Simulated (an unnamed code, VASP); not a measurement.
CoPtO2: VASP beside the unnamed code

Contents of INCAR:

```
SYSTEM = CoPtO2
PREC = Accurate
ENCUT = 520
EDIFF = 1E-6
ISMEAR = 0
SIGMA = 0.15
LREAL = .False.
LASPH = .True.
NELM = 100
ALGO = Normal
ISIF = 2
LWAVE = .False.
LCHARG = .False.
GGA = PE
NBANDS = 24
```

The input KPOINTS:

```
regular mesh
0
Gamma
  18 18 18
  0 0 0
```

POSCAR

```
CoPtO2
1.0
    1.4273949786      0.8241068751      5.7822521208
   -1.4273949786      0.8241068751      5.7822521208
    0.0000000000     -1.6482137503      5.7822521208
Co Pt O
1 1 2
Direct
    0.5000000000      0.5000000000      0.5000000000
    0.0000000000      0.0000000000      0.0000000000
    0.8876528272      0.8876528272      0.8876528272
    0.1123471728      0.1123471728      0.1123471728
```

Input for the unnamed code:

```yaml
crystal:
  lattice:
    - [1.4273949786, 0.8241068751, 5.7822521208]
    - [-1.4273949786, 0.8241068751, 5.7822521208]
    - [0.0, -1.6482137503, 5.7822521208]
  atoms:
    - { symbol: Co, position: [0.5, 0.5, 0.5] }
    - { symbol: Pt, position: [0.0, 0.0, 0.0] }
    - { symbol: O, position: [0.8876528272, 0.8876528272, 0.8876528272] }
    - { symbol: O, position: [0.1123471728, 0.1123471728, 0.1123471728] }
basis:
  ecutwfc: 420
kpoints:
  mp_grid: { grid: [18, 18, 18] }
hamiltonian:
  xc: pbe
scf:
  occupations: { method: gaussian, width: 0.15 }
output:
  forces: true
  stress: true
  eigenvalues: true
```

Change from the starting cell: strain +0.000 along x and y, -0.030 along z, atoms carried along.

Alike in both runs: task single point; functional PBE; k mesh 18 × 18 × 18; occupations gaussian, width 0.15 eV; no spin polarisation.

```csv
,VASP,unnamed code
version,VASP 6.6.1,unnamed code
potentials or method,"VASP PAW PBE potentials, release 64 (Co, Pt, O)","scalar-relativistic, plane waves, PAW"
plane-wave cutoff (eV),520,420
valence electrons in the cell,31,47
```

|  | VASP | unnamed code | unnamed code less VASP |
| --- | --- | --- | --- |
| gap on the k mesh at the Fermi level (eV) | none | none | - |
| pressure (GPa) | 10.5 | 10.3 | -0.22 |
| traceless stress, the component that is largest in VASP (GPa) | 12.81 | 12.30 | -0.501 |
| rms of the force components (eV/Å) | 0.201 | 0.199 | -0.0022 |

Atom by atom the forces differ by 0.002 eV/Å (rms over components). A gap of «none» marks a metal or a gap that the smearing closes. The functional is the same, so the differences come from potentials, cutoffs and numerics. VASP's potentials hold 31 valence electrons a cell and the unnamed code's 47, so a difference there can come from the potentials and not from the codes.

Neither program's run includes spin-orbit coupling.

Run times:

- unnamed code: 40 s of wall time on 2 threads of an Intel Xeon at 2.5 GHz (Skylake/Cascade Lake), started by `dft run input.yaml --threads 2 --pin off --max-ram 5120MiB --backend cpu --events-out ev --progress --plain --runs-dir out`.

Each run was timed once on a shared host, so it is rough. A run may also have computed things that aren't shown. The unnamed code was a development build.
